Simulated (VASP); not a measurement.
# BaTiO3: relaxation of shape and atoms at fixed volume with r2SCAN

The system is BaTiO3.

```
CELL_PARAMETERS angstrom
2.68426 1.54976 2.19242
-2.68426 1.54976 2.19242
0.00000 -3.09952 2.19242
ATOMIC_POSITIONS crystal
Ba 0.00379 0.00379 0.00379
Ti 0.50373 0.50373 0.50373
O 0.50389 0.50389 0.00389
O 0.00389 0.50389 0.50389
O 0.50389 0.00389 0.50389
```

```json
{"Program": "VASP 6.6.1", "Task": "relaxation of shape and atoms at fixed volume", "Functional": "r2SCAN", "Potentials or basis": "VASP PAW PBE potentials, release 64 (Ba_sv, Ti_sv, O)", "Cutoff": "600 eV", "k mesh": "6 × 6 × 6", "Occupations": "gaussian, width 0.05 eV", "Spin": "no spin polarisation", "Dipole correction": "no", "Further INCAR settings": "ALGO = Normal; EDIFF = 1e-06; IBRION = 2; EDIFFG = -0.01; NSW = 60; ISIF = 4"}
```

- Energy gained by relaxing: 0.0 meV/atom
- Ionic steps: 2
- Pressure after relaxing: 41.9 GPa
- Largest force after relaxing: 0.008 eV/Å
- Band gap on the k mesh: 2.44 eV

Forces on the atoms (eV/Å):
```
Ba   0.000  0.000  0.003
Ti   0.000  0.000 -0.008
O    0.000  0.001  0.002
O   -0.001 -0.001  0.002
O    0.001 -0.001  0.002
```

Final structure:
```
Ba Ti O
1.0
     2.68463    1.54997    2.19183
    -2.68463    1.54997    2.19183
     0.00000   -3.09994    2.19183
Ba Ti O
1 1 3
Direct
  0.00388 0.00388 0.00388
  0.50365 0.50365 0.50365
  0.50395 0.50395 0.00377
  0.00377 0.50395 0.50395
  0.50395 0.00377 0.50395
```

Levels at points of the mesh, in eV from the valence-band top:
```tsv
k point	band 17	band 18	band 19	band 20	band 21	band 22	band 23	band 24
(0.00, 0.00, 0.00)	-1.46	0.00	0.00	0.00	2.44	2.44	2.44	5.29
(0.50, 0.00, 0.00)	-2.03	-2.03	-0.75	-0.75	2.68	4.72	4.72	5.39
(0.50, 0.50, 0.00)	-1.69	-0.77	-0.77	-0.16	4.74	4.74	5.24	6.56
(0.50, 0.50, 0.50)	-2.28	-0.05	-0.05	-0.05	5.64	5.64	5.64	8.17
```

Wall time 4.9 min on 1 thread of Intel(R) Xeon(R) Platinum 8259CL CPU @ 2.50GHz (Skylake/Cascade Lake), on a shared host, peak memory 0.21 GiB.

Caveat: the PAW data sets were made with another functional, which shifts forces and pressure a little; spin-orbit coupling is left out, which moves the levels of the heavy elements. r2SCAN opens gaps a little over a GGA but as a rule still falls short of measured ones.
